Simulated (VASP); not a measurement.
Input of a VASP 6.6.1 run:

INCAR

```
SYSTEM = Be16H
PREC     = Accurate       ! precision mode
ENCUT    = 520            ! plane-wave cutoff, eV
EDIFF    = 1E-6           ! SCF threshold, eV
ISMEAR   = 0              ! smearing method
SIGMA    = 0.15           ! smearing width, eV
LREAL    = Auto         
LASPH    = .TRUE.         ! aspherical terms in the spheres
NELM     = 100            ! most SCF steps
ALGO     = Normal         ! electronic algorithm
ISIF     = 2              ! what is computed and relaxed
LWAVE    = .FALSE.        ! write WAVECAR
LCHARG   = .FALSE.        ! write CHGCAR
GGA      = CA             ! functional
NBANDS   = 30             ! bands
```

Contents of KPOINTS:

```
Automatic mesh
0
G
  5 6 4
  0 0 0
```

The input POSCAR:

```
Be16H
1.0
   -2.2900000000     -3.9663960000      0.0000000000
    3.4350000000     -1.9831980000      0.0000000000
    0.0000000000      0.0000000000      7.1768600000
Be H
16 1
Direct
    0.7507817555      0.5003963873      0.0016925460
    0.4993552242      0.3332110601      0.2458210091
    0.7722473772      0.5131441764      0.5010954736
    0.4994031455      0.3325386964      0.7533545349
    0.4993767612     -0.0030750337      0.0018788512
    0.2485878154      0.8337818075      0.2529842254
    0.4994003974     -0.0352163131      0.5015160117
    0.2469617926      0.8334006408      0.7528360897
    0.2479937772      0.5003593305      0.0016810972
   -0.0006194169      0.3328440460      0.2517892082
    0.2265109853      0.5132085400      0.5011034432
   -0.0005960323      0.3324699477      0.7545548000
   -0.0006233872      0.0007378302      0.0029219712
    0.7501238965      0.8337965728      0.2529760920
   -0.0005886060      0.0111253605      0.5030502916
    0.7518323082      0.8333735426      0.7528364315
    0.4993966063      0.3293883080      0.5301486235
```

Potentials or basis: VASP PAW LDA potentials, release 64 (Be, H).

The run is started by

```bash
$ cat potpaw_LDA.64/Be/POTCAR potpaw_LDA.64/H/POTCAR > POTCAR
$ mpirun -np 1 vasp_std > vasp.out
```

Problem. Estimate the band gap on the k mesh.

Solution. Zero (an odd number of electrons rules out a gap without spin polarisation).

Problem. Estimate the largest force.

Solution. 0.021 eV/Å.

Problem. Estimate the pressure.

Solution. -4.5 GPa.

Stress tensor (GPa, compression positive):
```
-3.95  0.46 -0.06
 0.46 -3.41  0.04
-0.06  0.04 -6.15
```

Time and hardware: the LDA single point behind this (17 atoms in its input) took 3.8 min of wall time on one MPI rank of Intel Xeon Platinum 8559C (Emerald Rapids). The host was shared with other jobs.
